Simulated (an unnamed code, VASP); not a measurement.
# One calculation of YMgC2N2, two programs

The input INCAR:

```
SYSTEM = YMgC2N2
  PREC = Accurate
  ENCUT = 600
  EDIFF = 1E-7
  ISMEAR = 0
  SIGMA = 0.1
  LREAL = .False.
  LASPH = .True.
  NELM = 60
  ALGO = Normal
  ISIF = 3
  LWAVE = .False.
  LCHARG = .False.
  GGA = PE
  IBRION = 2
  NSW = 100
  EDIFFG = -0.01
```

File KPOINTS:

```
Automatic mesh
0
Gamma
  12 12 6
  0 0 0
```

Contents of POSCAR:

```
YMgC2N2
1.0
    3.2279946062     -1.7200033233      0.0000000000
    3.2279946062      1.7200033233      0.0000000000
   -3.1721820844      0.0000000000      6.9817039090
Y Mg C N
1 1 2 2
Direct
    0.5000000000      0.5000000000      0.5000000000
    0.0000000000      0.0000000000      0.0000000000
    0.2208248296      0.2208248296      0.8108573444
    0.7791751704      0.7791751704      0.1891426556
    0.2812099559      0.2812099559      0.6739879428
    0.7187900441      0.7187900441      0.3260120572
```

Input for the unnamed code:

```yaml
crystal:
  lattice:
    - [3.2279946062, -1.7200033233, 0.0]
    - [3.2279946062, 1.7200033233, 0.0]
    - [-3.1721820844, 0.0, 6.981703909]
  atoms:
    - { symbol: "Y", position: [0.5, 0.5, 0.5] }
    - { symbol: Mg, position: [0.0, 0.0, 0.0] }
    - { symbol: C, position: [0.2208248296, 0.2208248296, 0.8108573444] }
    - { symbol: C, position: [0.7791751704, 0.7791751704, 0.1891426556] }
    - { symbol: "N", position: [0.2812099559, 0.2812099559, 0.6739879428] }
    - { symbol: "N", position: [0.7187900441, 0.7187900441, 0.3260120572] }
basis:
  ecutwfc: 420
kpoints:
  mp_grid: { grid: [12, 12, 6] }
hamiltonian:
  xc: pbe
scf:
  occupations: { method: gaussian, width: 0.1 }
output:
  forces: true
  stress: true
  eigenvalues: true
  write_density: true
  write_potential: true
  elf: true
  volumetric_format: npy
relax:
  adjacent_minimum: "off"
  f_tol: 0.01
  max_steps: 80
  cell: { stress_tol: 0.05 }
```

Alike in both runs: task relaxation of cell and atoms; functional PBE; k mesh 12 × 12 × 6; occupations gaussian, width 0.1 eV; no spin polarisation.

```csv
,VASP,unnamed code
version,VASP 6.6.1,unnamed code
potentials or method,"VASP PAW PBE potentials, release 64 (Y_sv, Mg, C, N)","scalar-relativistic, plane waves, PAW"
plane-wave cutoff (eV),600,420
valence electrons in the cell,31,39
```

VASP gave:

| Quantity | Value |
| --- | --- |
| gap on the k mesh at the Fermi level, each at its own relaxed structure (eV) | none |
| relaxed volume (Å³/atom) | 12.90 |
| relaxed length of the cell vector where the two differ most in proportion (Å) | 3.652 |

Estimate the unnamed code's values.

gap on the k mesh at the Fermi level, each at its own relaxed structure (eV): none; relaxed volume (Å³/atom): 12.95; relaxed length of the cell vector where the two differ most in proportion (Å): 3.659.

A gap of «none» marks a metal or a gap that the smearing closes. VASP's potentials hold 31 valence electrons a cell and the unnamed code's 39, so a difference there can come from the potentials and not from the codes.

Run times:

- unnamed code: 64 s of wall time on 1 thread of an AMD EPYC 9R45 (Zen 5), started by `dft run input.yaml --threads 1 --pin off --max-ram 2560MiB --backend cpu --events-out ev --progress --plain --runs-dir out`.

Each run was timed once on a shared host, so it is rough. The unnamed code's time covers its whole relaxation, of 8 steps. The unnamed code was a development build. These times show the scale of the cost.
